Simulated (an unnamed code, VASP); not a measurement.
## Two plane-wave programs on GaSb2

File INCAR:

```
ALGO = Normal
EDIFF = 1E-7
EDIFFG = -0.05
ENCUT = 600
GGA = PS
IBRION = 2
ISIF = 3
ISMEAR = 0
LASPH = True
LCHARG = False
LREAL = False
LWAVE = False
NELM = 80
NSW = 80
PREC = Accurate
SIGMA = 0.1
```

KPOINTS

```
k-points
0
Gamma
  6 6 6
```

Contents of POSCAR:

```
GaSb2
1.0
   -3.0969735145      3.0969735145      2.6192349240
    3.0969735145     -3.0969735145      2.6192349240
    3.0969735145      3.0969735145     -2.6192349240
Ga Sb
2 4
Direct
    0.2500000000      0.2500000000      0.0000000000
    0.7500000000      0.7500000000      0.0000000000
    0.6571991861      0.1571991861      0.8143983722
    0.1571991861      0.3428008139      0.5000000000
    0.3428008139      0.8428008139      0.1856016278
    0.8428008139      0.6571991861      0.5000000000
```

Input for the unnamed code:

```yaml
crystal:
  lattice:
    - [-3.0969735145, 3.0969735145, 2.619234924]
    - [3.0969735145, -3.0969735145, 2.619234924]
    - [3.0969735145, 3.0969735145, -2.619234924]
  atoms:
    - { symbol: Ga, position: [0.25, 0.25, 0.0] }
    - { symbol: Ga, position: [0.75, 0.75, 0.0] }
    - { symbol: Sb, position: [0.6571991861, 0.1571991861, 0.8143983722] }
    - { symbol: Sb, position: [0.1571991861, 0.3428008139, 0.5] }
    - { symbol: Sb, position: [0.3428008139, 0.8428008139, 0.1856016278] }
    - { symbol: Sb, position: [0.8428008139, 0.6571991861, 0.5] }
basis:
  ecutwfc: 420
kpoints:
  mp_grid: { grid: [6, 6, 6] }
hamiltonian:
  xc: pbesol
scf:
  occupations: { method: gaussian, width: 0.1 }
output:
  forces: true
  stress: true
  eigenvalues: true
relax:
  adjacent_minimum: "off"
  f_tol: 0.05
  max_steps: 60
  cell: { stress_tol: 0.5 }
```

Alike in both runs: task relaxation of cell and atoms; functional PBEsol; k mesh 6 × 6 × 6; occupations gaussian, width 0.1 eV; no spin polarisation.

|  | VASP | unnamed code |
| --- | --- | --- |
| version | VASP 6.6.1 | unnamed code |
| potentials or method | VASP PAW PBE potentials, release 64 (Ga_d, Sb), cutoff 600 eV | scalar-relativistic, plane waves, PAW |
| valence electrons in the cell | 46 | 86 |

```tsv
	VASP	unnamed code	unnamed code less VASP
gap on the k mesh at the Fermi level, each at its own relaxed structure (eV)	none	none	-
relaxed volume (Å³/atom)	24.10	24.16	+0.064
relaxed cell length with the largest relative difference (Å)	5.813	5.826	+0.0128
```

VASP's potentials were made for PBE, not for PBEsol. A gap of «none» marks a metal or a gap that the smearing closes. VASP's potentials hold 46 valence electrons a cell and the unnamed code's 86, so a difference there can come from the potentials and not from the codes.

Neither program's run includes spin-orbit coupling. Noted on VASP's run: the volume moved by over 15 %.

Time and hardware:

|  | unnamed code | VASP |
| --- | --- | --- |
| wall time | 109 s | not given |
| run on | 1 thread | 1 core |
| processor | Arm Neoverse V2 | Intel Xeon Platinum 8488C (Sapphire Rapids) |
| launch command | `dft run input.yaml --threads 1 --pin off --max-ram 2560MiB --backend cpu --events-out ev --progress --plain --runs-dir out` | `mpirun -np 1 vasp_std > vasp.out` |

Each run was timed once on a shared host, so it is rough. The unnamed code's time covers its whole relaxation, of 10 steps. The unnamed code was a development build. These times show the scale of the cost.
